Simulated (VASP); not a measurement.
Write the native input for VASP 6.6.1 that does the following.

- Task: single point
- Functional: PBE
- Potentials or basis: VASP PAW PBE potentials, release 64 (N)
- Cutoff: 520 eV
- k mesh: 1 × 1 × 1
- Occupations: gaussian, width 0.01 eV
- Spin: no spin polarisation
- Dipole correction: no
- Further INCAR settings: ALGO = Normal; EDIFF = 1e-06; NBANDS = 12; NELMDL = -8

The structure of N2 lies in POSCAR:

```
N
1.0
   11.0000000000      0.0000000000      0.0000000000
    0.0000000000     11.5000000000      0.0000000000
    0.0000000000      0.0000000000     12.0000000000
N
2
Direct
    0.5000000000      0.5000000000      0.4540848880
    0.5000000000      0.5000000000      0.5446651120
```

These files were run (other wordings do the same):

INCAR

```
  ALGO = Normal
  EDIFF = 1E-6
  ENCUT = 520
  GGA = PE
  GGA_COMPAT = False
  ISIF = 2
  ISMEAR = 0
  LASPH = True
  LCHARG = True
  LELF = True
  LREAL = False
  LVHAR = True
  LWAVE = False
  NBANDS = 12
  NELM = 120
  NELMDL = -8
  PREC = Accurate
  SIGMA = 0.01
```

KPOINTS

```
k-points
0
Gamma
  1 1 1
```

Potentials or basis: VASP PAW PBE potentials, release 64 (N).

Command:

```console
$ cat potpaw_PBE.64/N/POTCAR > POTCAR
$ mpirun -np 1 vasp_gam > vasp.out
```

Results of the run:

```
Largest force                   : 4.383 eV/Å
Gap between the frontier levels : 8.39 eV
```

Caveat: the standard files for N, O and F lose accuracy on very short bonds.

It took 120 s on 1 thread of Intel(R) Xeon(R) Platinum 8259CL CPU @ 2.50GHz (Skylake/Cascade Lake), with other jobs on the host, peak memory 1 GiB.
